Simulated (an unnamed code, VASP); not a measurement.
# Ga: VASP beside the unnamed code

```
CELL_PARAMETERS angstrom
2.27029 -3.84771 0.00000
2.27029 3.84771 0.00000
0.00000 0.00000 4.54661
ATOMIC_POSITIONS crystal
Ga 0.15250 0.84750 0.07850
Ga 0.65250 0.34750 0.42150
Ga 0.84750 0.15250 0.92150
Ga 0.34750 0.65250 0.57850
```

Change from the starting cell: volume scaled by 1.02.

Alike in both runs: task single point; functional PBEsol; k mesh 9 × 9 × 8; occupations fermi-dirac, width 0.05 eV; no spin polarisation.

```csv
,VASP,unnamed code
version,VASP 6.6.1,unnamed code
potentials or method,"VASP PAW PBE potentials, release 64 (Ga_d), cutoff 520 eV","all-electron LAPW, scalar-relativistic"
```

|  | VASP | unnamed code | unnamed code less VASP |
| --- | --- | --- | --- |
| pressure (GPa) | -2.2 | -2.2 | 0.00 |
| traceless stress, the component that is largest in VASP (GPa) | 1.26 | 1.27 | +0.003 |
| rms of the force components (eV/Å) | 0.245 | 0.247 | +0.0017 |

VASP's potentials were made for PBE, not for PBEsol. Atom by atom the forces differ by 0.002 eV/Å (rms over components). The unnamed code ran all-electron here, and VASP with PAW potentials.

Cost of the runs:

|  | VASP | unnamed code |
| --- | --- | --- |
| wall time | not given | 117 s |
| run on | 1 core | 1 thread |
| processor | Intel Xeon 6975P-C (Granite Rapids) | Intel Xeon Platinum 8375C (Ice Lake) |
| launch command | `mpirun -np 1 vasp_std > vasp.out` | `dft run input.yaml --threads 1 --pin off --max-ram 6144MiB --backend cpu --events-out ev --progress --plain --runs-dir out` |

Each run was timed once on a shared host, so it is rough. A time includes anything else that the run computed. The unnamed code was a development build.
